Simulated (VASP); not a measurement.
# SnCl (P6_3mc) in VASP: single point with LDA

Aim: the single point of SnCl with LDA.

Everything below comes from runs of VASP 6.6.1. Logs are shortened: lines on timing, memory, paths and dates and some standing lists are left out, and cuts for length are marked.

### Step 1. The cell of the first run

Symmetry: P6_3mc, No. 186, hexagonal system. The conventional cell has a = 3.498 Å, b = 3.498 Å, c = 10.062 Å, α = 90.00°, β = 90.00°, γ = 120.00°. Within 3.5 Å of Sn (site symmetry 3m) lie 4 Cl at 2.68 to 3.10 Å and 6 Sn at 3.50 Å. Cl (site symmetry 3m) has 4 Sn at 2.68 to 3.10 Å and 6 Cl at 3.50 Å within 3.5 Å.

### Step 2. Single point, LDA

INCAR

```
  PREC = Accurate
  ENCUT = 500
  EDIFF = 1E-6
  ISMEAR = 1
  SIGMA = 0.1
  LREAL = F
  LASPH = T
  NELM = 120
  ALGO = Normal
  ISIF = 2
  LWAVE = F
  LCHARG = T
  GGA = CA
  LELF = T
  LVHAR = T
  NBANDS = 29
  GGA_COMPAT = F
```

KPOINTS

```
Automatic mesh
0
Gamma
  8 8 3
```

POSCAR

```
SnCl
1.0
    3.4975457000      0.0000000000      0.0000000000
   -1.7487728500      3.0289634300      0.0000000000
    0.0000000000      0.0000000000     10.0622090000
Sn Cl
2 2
Direct
    0.3333333333      0.6666666667      0.3205100000
    0.6666666667      0.3333333333      0.8205100000
    0.3333333333      0.6666666667      0.0544910000
    0.6666666667      0.3333333333      0.5544910000
```

Potentials or basis: VASP PAW LDA potentials, release 64 (Sn_d, Cl).

The run is started by

```console
$ cat potpaw_LDA.64/Sn_d/POTCAR potpaw_LDA.64/Cl/POTCAR > POTCAR
$ mpirun -np 1 vasp_std > vasp.out
```

OUTCAR:

```text
PREC = Accurate
   ENCUT = 500
   EDIFF = 1E-6
   ISMEAR = 1
   LREAL = F
   LASPH = T
   NELM = 120
   ISIF = 2
   GGA = CA

 ion  position               nearest neighbor table
   1  0.333  0.667  0.321-   3 2.68   4 3.10   4 3.10   4 3.10
   2  0.667  0.333  0.821-   4 2.68   3 3.10   3 3.10   3 3.10
   3  0.333  0.667  0.054-   1 2.68   2 3.10   2 3.10   2 3.10
   4  0.667  0.333  0.554-   2 2.68   1 3.10   1 3.10   1 3.10

  LATTYP: Found a hexagonal cell.
 ALAT       =     3.4975457000
 C/A-ratio  =     2.8769342456

  Lattice vectors:

 A1 = (   3.4975457000,   0.0000000000,   0.0000000000)
 A2 = (  -1.7487728500,   3.0289634300,   0.0000000000)
 A3 = (   0.0000000000,   0.0000000000,  10.0622090000)

Analysis of symmetry for initial positions (statically):
=====================================================================
 Subroutine PRICEL returns:
 Original cell was already a primitive cell.

 Routine SETGRP: Setting up the symmetry group for a
 hexagonal supercell.

 Subroutine GETGRP returns: Found 12 space group operations
 (whereof  6 operations were pure point group operations)
 out of a pool of 24 trial point group operations.

The static configuration has the point symmetry C_3v.
 The point group associated with its full space group is C_6v.

Analysis of symmetry for dynamics (positions and initial velocities):
=====================================================================
 Subroutine PRICEL returns:
 Original cell was already a primitive cell.

 Routine SETGRP: Setting up the symmetry group for a
 hexagonal supercell.

 Subroutine GETGRP returns: Found 12 space group operations
 (whereof  6 operations were pure point group operations)
 out of a pool of 24 trial point group operations.

The dynamic configuration has the point symmetry C_3v.
 The point group associated with its full space group is C_6v.

 Subroutine INISYM returns: Found 12 space group operations
 (whereof  6 operations are pure point group operations),
 and found     1 'primitive' translations

----------------------------------------------------------------------------------------

                                     Primitive cell

  volume of cell :     106.5984

  direct lattice vectors                    reciprocal lattice vectors
     3.497545700  0.000000000  0.000000000     0.285914777  0.165072973  0.000000000
    -1.748772850  3.028963430  0.000000000     0.000000000  0.330145947  0.000000000
     0.000000000  0.000000000 10.062209000     0.000000000  0.000000000  0.099381756

  length of vectors
     3.497545700  3.497545703 10.062209000     0.330145947  0.330145947  0.099381756

  position of ions in fractional coordinates (direct lattice)
     0.333333333  0.666666667  0.320510000
     0.666666667  0.333333333  0.820510000
     0.333333333  0.666666667  0.054491000
     0.666666667  0.333333333  0.554491000

  ion indices of the primitive-cell ions
   primitive index   ion index
                 1           1
                 2           2
                 3           3
                 4           4

----------------------------------------------------------------------------------------

 KPOINTS: Automatic mesh

Automatic generation of k-mesh.
 Grid dimensions read from file:
 generate k-points for:    8    8    3

 Generating k-lattice:

  Cartesian coordinates                     Fractional coordinates (reciprocal lattice)
     0.035739347  0.020634122  0.000000000     0.125000000 -0.000000000  0.000000000
     0.000000000  0.041268243  0.000000000     0.000000000  0.125000000  0.000000000
     0.000000000  0.000000000  0.033127252     0.000000000  0.000000000  0.333333333

  Length of vectors
     0.041268243  0.041268243  0.033127252

  Shift w.r.t. Gamma in fractional coordinates (k-lattice)
     0.000000000  0.000000000  0.000000000

 Subroutine IBZKPT returns following result:
 ===========================================

 Found     20 irreducible k-points:

 Following reciprocal coordinates:
            Coordinates               Weight
  0.000000  0.000000  0.000000      1.000000
  0.125000  0.000000  0.000000      6.000000
  0.250000  0.000000  0.000000      6.000000
  0.375000  0.000000  0.000000      6.000000
  0.500000  0.000000  0.000000      3.000000
  0.125000  0.125000  0.000000      6.000000
[... 12 lines left out ...]
  0.250000  0.250000  0.333333     12.000000
  0.375000  0.250000  0.333333     12.000000
   k-points           NKPTS =     20   k-points in BZ     NKDIM =     20   number of bands    NBANDS=     29
   number of dos      NEDOS =    301   number of ions     NIONS =      4
   total plane-waves  NPLWV =  62720
   dimension x,y,z NGX =    28 NGY =   28 NGZ =   80
   dimension x,y,z NGXF=    56 NGYF=   56 NGZF=  160
   ions per type =               2   2
   NGX,Y,Z   is equivalent  to a cutoff of  13.31, 13.31, 13.22 a.u.
   NGXF,Y,Z  is equivalent  to a cutoff of  26.62, 26.62, 26.43 a.u.
 SYSTEM =  unknown system
   PREC   = accura    normal or accurate (medium, high low for compatibility)
   ISTART =      0    job   : 0-new  1-cont  2-samecut
   ICHARG =      2    charge: 1-file 2-atom 10-const
   ISPIN  =      1    spin polarized calculation?
   LNONCOLLINEAR =      F non collinear calculations
   LSORBIT =      F    spin-orbit coupling
   LASPH  =      T    aspherical Exc in radial PAW
   ENCUT  =  500.0 eV  36.75 Ry    6.06 a.u.   6.38  6.38 18.35*2*pi/ulx,y,z
   NELM   =    120;   NELMIN=  2; NELMDL= -5     # of ELM steps
   EDIFF  = 0.1E-05   stopping-criterion for ELM
   LREAL  =      F    real-space projection
   EDIFFG = 0.1E-04   stopping-criterion for IOM
   NSW    =      0    number of steps for IOM
   IBRION =     -1    ionic relax: 0-MD 1-quasi-New 2-CG
   NFREE  =      0    steps in history (QN), initial steepest desc. (CG)
   ISIF   =      2    stress and relaxation
   ISYM   =      2    0-nonsym 1-usesym 2-fastsym
   POTIM  = 0.5000    time-step for ionic-motion
   TEBEG  =    0.0;   TEEND  =   0.0 temperature during run
   PSTRESS=    0.0 pullay stress
   NELECT =      42.0000    total number of electrons
   NUPDOWN=      -1.0000    fix difference up-down
   EMIN   =  10.00;   EMAX   =-10.00  energy-range for DOS
   EFERMI =   0.00;   METHOD = LEGACY
   ISMEAR =     1;   SIGMA  =   0.10  broadening in eV -4-tet -1-fermi 0-gaus
   EFERMI_NEDOS =   21; number of points for ismear=-14 and -15
   IALGO  =     38    algorithm
   IMIX   =      4    mixing-type and parameters
     AMIX     =   0.40;   BMIX     =  1.00
     AMIX_MAG =   1.60;   BMIX_MAG =  1.00
  volume/ion in A,a.u.               =      26.65       179.84
  Fermi-wavevector in a.u.,A,eV,Ry     =   1.200165  2.267983 19.597782  1.440396
  Thomas-Fermi vector in A             =   2.336008
   LORBIT       =      0    0 simple, 1 ext, 2 COOP (PROOUT), +10 PAW based schemes
   GGA     = CA    functional components
   LHFCALC =     F    Hartree Fock is set to
   AEXX    =    0.0000 exact exchange contribution
   IVDW    =     0    specifies the selected vdW correction
   LEPSILON=     F    determine dielectric tensor
   LRPA    =     F    only Hartree local field effects (RPA)
 non-spin polarized calculation
 Methfessel and Paxton  Order N= 1 SIGMA  =   0.10
  energy-cutoff  :      500.00
  volume of cell :      106.60
 maximum number of plane-waves:      2737
 NGX is ok and might be reduce to    28

 number of electron      41.9999996 magnetization

 Free energy of the ion-electron system (eV)
  ---------------------------------------------------
  ext. energy  EPLUGINS =         0.00000000
  ---------------------------------------------------
  free energy    TOTEN  =       -15.56013031 eV

  energy without entropy =      -15.55822444  energy(sigma->0) =      -15.55949502

 E-fermi :   4.4590     XC(G=0):  -9.7536

 val. band max:        4.4344247574   @ k =   0.3750   0.0000   0.3333
 cond. band min:       4.7144606534   @ k =   0.2500   0.1250   0.0000
 fundamental gap:      0.2800358960
 Fermi energy:         4.4589750326

 k-point     1 :       0.0000    0.0000    0.0000
  band No.  band energies     occupation
      1     -16.9117      2.00000
      2     -16.9040      2.00000
      3     -16.8495      2.00000
      4     -16.8495      2.00000
      5     -16.8495      2.00000
      6     -16.8495      2.00000
[... 21 lines left out ...]
     28      11.6332      0.00000
     29      14.8827      0.00000

 k-point     2 :       0.1250    0.0000    0.0000
  band No.  band energies     occupation
      1     -16.9038      2.00000
      2     -16.8967      2.00000
      3     -16.8506      2.00000
      4     -16.8503      2.00000
      5     -16.8352      2.00000
      6     -16.8352      2.00000
[... 21 lines left out ...]
     28      12.1585      0.00000
     29      13.5756      0.00000

 k-point     3 :       0.2500    0.0000    0.0000
  band No.  band energies     occupation
      1     -16.8935      2.00000
      2     -16.8895      2.00000
      3     -16.8451      2.00000
      4     -16.8423      2.00000
      5     -16.8382      2.00000
      6     -16.8381      2.00000
[... 21 lines left out ...]
     28      12.0098      0.00000
     29      13.1185      0.00000

 k-point     4 :       0.3750    0.0000    0.0000
  band No.  band energies     occupation
      1     -16.8959      2.00000
      2     -16.8942      2.00000
      3     -16.8560      2.00000
      4     -16.8550      2.00000
      5     -16.8261      2.00000
      6     -16.8240      2.00000
[... 21 lines left out ...]
     28      11.3610      0.00000
     29      12.1980      0.00000

 k-point     5 :       0.5000    0.0000    0.0000
  band No.  band energies     occupation
      1     -16.8989      2.00000
      2     -16.8976      2.00000
      3     -16.8630      2.00000
      4     -16.8619      2.00000
      5     -16.8256      2.00000
      6     -16.8249      2.00000
[... 21 lines left out ...]
     28      11.4227      0.00000
     29      11.5203      0.00000
[... 382 lines left out ...]
     28      12.2129      0.00000
     29      13.1401      0.00000

 k-point    18 :       0.3750    0.1250    0.3333
  band No.  band energies     occupation
      1     -16.8834      2.00000
      2     -16.8826      2.00000
      3     -16.8588      2.00000
      4     -16.8583      2.00000
      5     -16.8294      2.00000
      6     -16.8290      2.00000
[... 21 lines left out ...]
     28      11.7862      0.00000
     29      12.5186      0.00000

 k-point    19 :       0.2500    0.2500    0.3333
  band No.  band energies     occupation
      1     -16.8585      2.00000
      2     -16.8579      2.00000
      3     -16.8521      2.00000
      4     -16.8520      2.00000
      5     -16.8352      2.00000
      6     -16.8351      2.00000
[... 21 lines left out ...]
     28      12.2859      0.00000
     29      13.2112      0.00000

 k-point    20 :       0.3750    0.2500    0.3333
  band No.  band energies     occupation
      1     -16.8559      2.00000
      2     -16.8555      2.00000
      3     -16.8509      2.00000
      4     -16.8505      2.00000
      5     -16.8403      2.00000
      6     -16.8398      2.00000
[... 21 lines left out ...]
     28      12.2994      0.00000
     29      13.0060      0.00000

------------------------ aborting loop because EDIFF is reached ----------------------------------------

  FORCE on cell =-STRESS in cart. coord.  units (eV):
  Direction    XX          YY          ZZ          XY          YZ          ZX
  --------------------------------------------------------------------------------------
  -------------------------------------------------------------------------------------
  Total       -2.5122773     -2.5122773     -3.5875750      0.0000000     -0.0000000     -0.0000000
  in kB      -37.7596013    -37.7596013    -53.9213567      0.0000000     -0.0000000     -0.0000000
  external PRESSURE =     -43.1468531 kB  Pullay stress =       0.0000000 kB

 VOLUME and BASIS-vectors are now :
 -----------------------------------------------------------------------------
  energy-cutoff  :      500.00
  volume of cell :      106.60
      direct lattice vectors                 reciprocal lattice vectors
     3.497545700  0.000000000  0.000000000     0.285914777  0.165072973  0.000000000
    -1.748772850  3.028963430  0.000000000     0.000000000  0.330145947  0.000000000
     0.000000000  0.000000000 10.062209000     0.000000000  0.000000000  0.099381756

 POSITION                                       TOTAL-FORCE (eV/Angst)
 -----------------------------------------------------------------------------------
     -0.00000      2.01931      3.22504         0.000000     -0.000000     -0.094570
      1.74877      1.00965      8.25614        -0.000000      0.000000     -0.094570
     -0.00000      2.01931      0.54830        -0.000000      0.000000      0.094570
      1.74877      1.00965      5.57940         0.000000     -0.000000      0.094570
 -----------------------------------------------------------------------------------
    total drift:                                0.000000      0.000000     -0.000315

  FREE ENERGIE OF THE ION-ELECTRON SYSTEM (eV)
  ---------------------------------------------------
  free  energy   TOTEN  =       -15.5601303082 eV

  energy  without entropy=      -15.5582244384  energy(sigma->0) =      -15.55949502
```

Wall time 63 s (1 thread of Intel Xeon (Emerald Rapids), shared host); peak memory 0.21 GiB.

Results:

| Property | Result |
| --- | --- |
| Free energy | -15.5601 eV |
| Pressure | -4.3 GPa |
| Largest force | 0.095 eV/Å |
| Band gap on the k mesh | zero (bands 21 and 22 overlap by 3.32 eV) |

Forces in eV/Å, atoms in the order of the input:
```
Sn   0.000  0.000 -0.095
Sn   0.000  0.000 -0.095
Cl   0.000  0.000  0.095
Cl   0.000  0.000  0.095
```

Levels at points of the mesh, in eV from the Fermi level:
| k point | band 18 | band 19 | band 20 | band 21 | band 22 | band 23 | band 24 | band 25 |
| --- | --- | --- | --- | --- | --- | --- | --- | --- |
| (0.00, 0.00, 0.00) | -1.45 | -1.38 | -1.38 | 0.84 | 4.17 | 6.01 | 6.01 | 6.47 |
| (0.50, 0.00, 0.00) | -2.13 | -1.96 | -1.96 | -1.83 | -0.98 | 3.42 | 3.44 | 4.27 |

Caveat: the cell stands under tension; spin-orbit coupling is left out, which moves the levels of the heavy elements.

The gap in the log of VASP goes by the Fermi energy; the results here count the filled bands.